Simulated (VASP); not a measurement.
## W: elastic constants with PBE

The system is W.

```
W
1.0
    -1.56815    1.56815    1.56815
     1.56815   -1.56815    1.56815
     1.56815    1.56815   -1.56815
W
1
Direct
  0.00000 0.00000 0.00000
```

* Program: VASP 6.6.1
* Task: elastic constants
* Functional: PBE
* Potentials or basis: VASP PAW PBE potentials, release 64 (W_sv)
* Cutoff: 600 eV
* k mesh: 20 × 20 × 20
* Occupations: fermi-dirac, width 0.15 eV
* Spin: no spin polarisation
* Dipole correction: no
* Ions in elastic constants: relaxed
* Further INCAR settings: ALGO = Normal; EDIFF = 1e-08; NBANDS = 13; IBRION = 6; POTIM = 0.015; NSW = 1; ISIF = 3

- Elastic constants C11, C12, C44: 607, 251, 171 GPa
- Voigt bulk modulus: 369 GPa

Elastic tensor in Voigt notation (GPa, in the Cartesian axes of the cell as first typed):
```
607 251 251   0   0   0
251 607 251   0   0   0
251 251 607   0   0   0
  0   0   0 171   0   0
  0   0   0   0 171   0
  0   0   0   0   0 171
```

Clamped-ion elastic tensor (GPa):
```
607 251 251   0   0   0
251 607 251   0   0   0
251 251 607   0   0   0
  0   0   0 171   0   0
  0   0   0   0 171   0
  0   0   0   0   0 171
```

Wall time 25 min on 1 thread of AMD EPYC 9R45 96-Core Processor (Zen 5) (shared host), peak memory 0.84 GiB.

Note on the elastic constants: the cell is under a pressure of 15.8 GPa, the mean of the first three numbers on the first "in kB" line of OUTCAR. By convention, VASP's IBRION = 6 tables give the curvature of the energy in logarithmic strain, while the moduli and stability follow from the slopes of stress against strain. In a stressed cell the two differ by the pressure in the nine constants of the upper-left block (C11, C12, …, C33). So 15.8 GPa was added to those nine, and the others, such as C44, are unchanged. That makes C11 607 GPa in place of 592, and the Voigt bulk modulus 369 GPa in place of 354.

Caveat: the cell is under stress, which shifts elastic constants.
